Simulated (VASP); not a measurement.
Wanted: the native input for a VASP 6.6.1 run.

| Property | Result |
| --- | --- |
| Task | single point |
| Functional | PBE |
| Potentials or basis | VASP PAW PBE potentials, release 64 (B, P, H) |
| Cutoff | 520 eV |
| k mesh | 1 × 1 × 17 |
| Occupations | gaussian, width 0.05 eV |
| Spin | collinear spin |
| Starting moments | [1.0, 0.0, 0.0, 0.0, 1.0, 1.0, 0.0, 0.0, 0.0, 1.0, 0.0, 0.0] μB |
| Dipole correction | no |
| Further INCAR settings | ALGO = Normal; EDIFF = 1e-07; NBANDS = 37 |

The structure of B5P5H2 lies in POSCAR:

```
B5P5H2
1.0
   23.7000000000      0.0000000000      0.0000000000
    0.0000000000      9.3000000000      0.0000000000
    0.0000000000      0.0000000000      3.2139963551
B P H
5 5 2
Direct
    0.2895398917      0.5000000000      0.5000000000
    0.4069830348      0.5000000000      1.0000000000
    0.5244261779      0.5000000000      0.5000000000
    0.6418693209      0.5000000000      1.0000000000
    0.7593124640      0.5000000000      0.5000000000
    0.2503921773      0.5000000000      0.0000000000
    0.3678353204      0.5000000000      0.5000000000
    0.4852784635      0.5000000000      0.0000000000
    0.6027216066      0.5000000000      0.5000000000
    0.7201647497      0.5000000000      0.0000000000
    0.8095234345      0.5000000000      0.5000000000
    0.1904765655      0.5000000000      1.0000000000
```

The input as run:

INCAR

```
SYSTEM = B5P5H2
PREC = Accurate
ENCUT = 520
EDIFF = 1E-7
ISMEAR = 0
SIGMA = 0.05
LREAL = .False.
LASPH = .True.
NELM = 150
ALGO = Normal
ISIF = 2
LWAVE = .False.
LCHARG = .False.
ISPIN = 2
MAGMOM = 1 0 0 0 1 1 0 0 0 1 0 0
LORBIT = 11
GGA = PE
NBANDS = 37
```

KPOINTS

```
Automatic mesh
0
Gamma
  1 1 17
  0 0 0
```

Potentials or basis: VASP PAW PBE potentials, release 64 (B, P, H).

Command:

```console
$ cat potpaw_PBE.64/B/POTCAR potpaw_PBE.64/P/POTCAR potpaw_PBE.64/H/POTCAR > POTCAR
$ mpirun -np 1 vasp_std > vasp.out
```

It gave:

The largest force is 1.007 eV/Å, the band gap on the k mesh is 1.22 eV and the net moment is 0.00 μB per cell. The valence electrons inside the program's atomic spheres are B 1.93, 1.94, 1.95 (each value once); P 2.61, 2.62 (each value once); H 0.63, 0.58.

It took 13 min on 1 thread of Intel(R) Xeon(R) 6975P-C (Granite Rapids) (shared host), peak memory 1.1 GiB.
